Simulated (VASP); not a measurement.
A run of VASP 6.6.1 is set up as follows.

The input INCAR:

```
ALGO = Normal ; EDIFF = 1E-6
ENCUT = 500 ; GGA = PS
GGA_COMPAT = False ; ISIF = 2
ISMEAR = 0 ; LASPH = True
LCHARG = False ; LREAL = False
LWAVE = False ; NBANDS = 35
NELM = 120 ; PREC = Accurate
SIGMA = 0.02
```

Contents of KPOINTS:

```
k-points
0
Gamma
  12 12 2
```

The input POSCAR:

```
MoS2
1.0
    3.1414007819      0.0000000000      0.0000000000
   -1.5707003910      2.7205328806      0.0000000000
    0.0000000000      0.0000000000     12.5813798109
Mo S
2 4
Direct
    0.3333333333      0.6666666667      0.2500000000
    0.6666666667      0.3333333333      0.7500000000
    0.3333333333      0.6666666667      0.6260815411
    0.6666666667      0.3333333333      0.1260815411
    0.3333333333      0.6666666667      0.8739184589
    0.6666666667      0.3333333333      0.3739184589
```

Potentials or basis: VASP PAW PBE potentials, release 64 (Mo_sv, S).

Command:

```console
$ cat potpaw_PBE.64/Mo_sv/POTCAR potpaw_PBE.64/S/POTCAR > POTCAR
$ mpirun -np 1 vasp_std > vasp.out
```

(1) Predict the band gap on the k mesh.

(2) Predict the pressure.

Answers

(1) 1.00 eV (least direct gap 1.75 eV).

(2) 0.0 GPa.

Caveat: the PAW data sets were made with another functional, which shifts forces and pressure a little; this functional lacks dispersion, which binds layers or chains, so the pressure and a relaxed spacing across them are unreliable.

**Experimental background.**

From “Multiwavelength excitation Raman Scattering Analysis of bulk and 2 dimensional MoS2: Vibrational properties of atomically thin MoS2 layers”, 2015, arxiv:1506.03228, for a bulk crystal of MoS2 at 300 K: band gap 1.3 eV (indirect).

A measured gap of MoS2 is 1.3 eV (indirect; 300 K; “Multiwavelength excitation Raman Scattering Analysis of bulk and 2 dimensional MoS2: Vibrational properties of atomically thin MoS2 layers”, 2015, arxiv:1506.03228); the calculated 1.00 eV misses it by -0.30 eV. Spin-orbit coupling on Mo is left out. The value is that of PBEsol on a finite k mesh, which can miss the band edges, without temperature or zero-point motion. Semilocal functionals fall short of measured gaps as a rule.

The PBEsol single point behind this (6 atoms in its input) took 6.6 min of wall time on one MPI rank of Intel Xeon 8259CL. The host was shared with other jobs.
